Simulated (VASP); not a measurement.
A run of VASP 6.6.1 is set up as follows.

INCAR

```
SYSTEM = Al2O3
PREC = Accurate ; ENCUT = 600
EDIFF = 1E-6 ; ISMEAR = 0
SIGMA = 0.05 ; LREAL = .False.
LASPH = .True. ; NELM = 120
ALGO = Normal ; ISIF = 2
LWAVE = .False. ; LCHARG = .False.
GGA = PS ; NBANDS = 20
GGA_COMPAT = .False.
```

KPOINTS

```
Automatic mesh
0
Gamma
  9 9 9
  0 0 0
```

File POSCAR:

```
Al2O3
1.0
    1.5503745204      0.8951091467      5.4613492854
   -1.5503745204      0.8951091467      5.4613492854
    0.0000000000     -1.7902182934      5.4613492854
Al O
2 3
Direct
    0.8130995271      0.8130995271      0.8130995271
    0.3067220637      0.3067220637      0.3067220637
    0.9717869623      0.9717869623      0.9717869623
    0.4178883852      0.4178883852      0.4178883852
    0.1935353343      0.1935353343      0.1935353343
```

Potentials or basis: VASP PAW PBE potentials, release 64 (Al, O).

The run is started by

```console
$ cat potpaw_PBE.64/Al/POTCAR potpaw_PBE.64/O/POTCAR > POTCAR
$ mpirun -np 1 vasp_std > vasp.out
```

(1) Predict the pressure.

(2) What does it give for the band gap on the k mesh?

(3) What does it give for the largest force?

Answers

(1) -0.4 GPa.

(2) 3.84 eV.

(3) 1.349 eV/Å.

Caveat: the stress differs along the axes, from -8 to 15 GPa; the PAW data sets were made with another functional, which shifts forces and pressure a little.

Time and hardware: the PBEsol single point behind this (5 atoms in its input) took 5.8 min on one MPI rank of Intel Xeon 8259CL. The host was shared with other jobs.
